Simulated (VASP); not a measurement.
A run of VASP 6.6.1 is set up as follows.

INCAR

```
SYSTEM = HfN
ALGO = Normal
EDIFF = 1E-6
ENCUT = 600
GGA = PS
GGA_COMPAT = .False.
ISIF = 2
ISMEAR = 0
LASPH = .True.
LCHARG = .True.
LELF = .True.
LREAL = .False.
LVHAR = .True.
LWAVE = .False.
NBANDS = 23
NELM = 120
PREC = Accurate
SIGMA = 0.1
```

Contents of KPOINTS:

```
k-points
0
Gamma
  8 8 4
  0 0 0
```

Contents of POSCAR:

```
HfN
1.0
    3.1339100000      0.0000000000      0.0000000000
   -1.5669500000      2.7140400000      0.0000000000
    0.0000000000      0.0000000000      5.4167700000
Hf N
2 2
Direct
    0.6666666667      0.3333333333      0.7500000000
    0.3333333333      0.6666666667      0.2500000000
    0.0000000000      0.0000000000      0.0000000000
    0.0000000000      0.0000000000      0.5000000000
```

Potentials or basis: VASP PAW PBE potentials, release 64 (Hf_pv, N).

Run with:

```bash
$ cat potpaw_PBE.64/Hf_pv/POTCAR potpaw_PBE.64/N/POTCAR > POTCAR
$ mpirun -np 1 vasp_std > vasp.out
```

Q: Estimate the pressure.

A: -4.3 GPa.

Q: Predict the band gap on the k mesh.

A: Zero (bands 15 and 16 overlap by 2.31 eV).

Stress tensor (GPa, compression positive):
```
-4.16  0.00  0.00
 0.00 -4.16  0.00
 0.00  0.00 -4.58
```

Caveat: the cell stands under tension; the PAW data sets were made with another functional, which shifts forces and pressure a little; spin-orbit coupling is left out, which moves the levels of the heavy elements.

Run time: the PBEsol single point behind this (4 atoms in its input) took 36 s (wall time) on one MPI rank of Intel Xeon 8481C. The host was shared with other jobs, which can slow a run.
